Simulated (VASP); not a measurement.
Wanted: the native input for a VASP 6.6.1 run.

* Task: single point
* Functional: PBE
* Potentials or basis: VASP PAW PBE potentials, release 64 (W_sv, C_h, In_d)
* Cutoff: 1000 eV
* k mesh: 3 × 3 × 1
* Occupations: gaussian, width 0.05 eV
* Spin: no spin polarisation
* Dipole correction: no
* Further INCAR settings: LREAL = Auto; ALGO = Normal; EDIFF = 1e-06; NBANDS = 92; NELMDL = -8

The structure of InW8C8 lies in POSCAR:

```
InW8C8
1.0
    5.8006000000      0.0000000000      0.0000000000
   -2.9003000000      5.0234670000      0.0000000000
    0.0000000000      0.0000000000     15.2466500000
W C In
8 8 1
Direct
    0.0000000000      0.0000000000      0.0655881784
    0.0039398828      0.0041722181      0.2515284997
    0.0000000498      0.5000000995      0.0655881784
    0.0010891963      0.5028907326      0.2543861766
    0.5000000000      0.0000000000      0.0655881784
    0.5029883988      0.0025478420      0.2541518301
    0.5000000498      0.5000000995      0.0655881784
    0.5026619078      0.5048342111      0.2542191235
    0.3336005956      0.1672908372      0.1519604634
    0.3391168856      0.1731618820      0.3266497231
    0.3337278993      0.6672527161      0.1523197555
    0.3371381939      0.6728199867      0.3287897997
    0.8326135003      0.1673378167      0.1519584958
    0.8467592585      0.1764247680      0.3307157310
    0.8325239367      0.6664222140      0.1520913775
    0.8466515683      0.6773771979      0.3306941525
    0.8199640517      0.9157350889      0.4509200382
```

One way to write it, as run:

INCAR

```
  ALGO = Normal
  EDIFF = 1E-6
  ENCUT = 1000
  GGA = PE
  GGA_COMPAT = False
  ISIF = 2
  ISMEAR = 0
  LASPH = True
  LCHARG = False
  LREAL = Auto
  LWAVE = False
  NBANDS = 92
  NELM = 120
  NELMDL = -8
  PREC = Accurate
  SIGMA = 0.05
```

KPOINTS

```
k-points
0
Gamma
  3 3 1
```

Potentials or basis: VASP PAW PBE potentials, release 64 (W_sv, C_h, In_d).

Run with:

```bash
$ cat potpaw_PBE.64/W_sv/POTCAR potpaw_PBE.64/C_h/POTCAR potpaw_PBE.64/In_d/POTCAR > POTCAR
$ mpirun -np 1 vasp_std > vasp.out
```

It gave:

The largest force is 0.281 eV/Å. The band gap on the k mesh is zero (an odd number of electrons rules out a gap without spin polarisation).

Caveat: the k points lie up to 0.42 Å⁻¹ apart, too coarse for converged energies and pressures of a metal; there is no dipole correction, which matters where the two faces differ; spin-orbit coupling is left out, which moves the levels of the heavy elements; an odd number of electrons without spin polarisation forces a metal; a magnetic or distorted state may lie lower.

Run time: 30 min on 1 thread of Intel(R) Xeon(R) Platinum 8488C (Sapphire Rapids), with other jobs on the host, peak memory 1.3 GiB.
